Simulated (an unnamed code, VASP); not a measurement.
NbCrCl in VASP and in the unnamed code

```
Nb Cr Cl
1.0
     4.71429    0.00000    0.00000
     0.00000    4.71429    0.00000
     0.00000    0.00000    4.83157
Nb Cr Cl
1 1 1
Direct
  0.50000 0.50000 0.00000
  0.00000 0.00000 0.00000
  0.50000 0.50000 0.50000
```

Alike in both runs: task relaxation of cell and atoms; functional PBE; k mesh 4 × 4 × 4; occupations gaussian, width 0.1 eV; collinear spin.

|  | VASP | unnamed code |
| --- | --- | --- |
| version | VASP 6.6.1 | unnamed code |
| potentials or method | VASP PAW PBE potentials, release 64 (Nb_sv, Cr_pv, Cl), cutoff 600 eV | scalar-relativistic, plane waves, PAW |
| valence electrons in the cell | 32 | 34 |

```csv
,VASP,unnamed code,unnamed code less VASP
"gap on the k mesh at the Fermi level, each at its own relaxed structure (eV)",none,none,-
net moment per atom (μB),0.89,0.89,-0.003
size of the moment on the site where the two differ most (μB),0.66,0.51,-0.145
relaxed volume (Å³/atom),21.71,21.67,-0.040
relaxed length of the cell vector where the two differ most in proportion (Å),3.667,3.661,-0.0057
```

Site moments also hang on the region over which each program counts them. A gap of «none» marks a metal or a gap that the smearing closes. VASP's potentials hold 32 valence electrons a cell and the unnamed code's 34, so a difference there can come from the potentials and not from the codes.

Noted on VASP's run: the volume moved by over 15 %.

Time and hardware:

|  | VASP | unnamed code |
| --- | --- | --- |
| wall time | not given | 90 s |
| run on | 1 core | 1 thread |
| processor | Intel Xeon 6975P-C (Granite Rapids) | Arm Neoverse N1 |
| launch command | `mpirun -np 1 vasp_std > vasp.out` | `dft run input.yaml --threads 1 --pin off --max-ram 2560MiB --backend cpu --events-out ev --progress --plain --runs-dir out` |

Each time is that of a single run on a host shared with other jobs, which can slow it. The unnamed code's time covers its whole relaxation, of 8 steps. The unnamed code was a development build. These times show the scale of the cost.
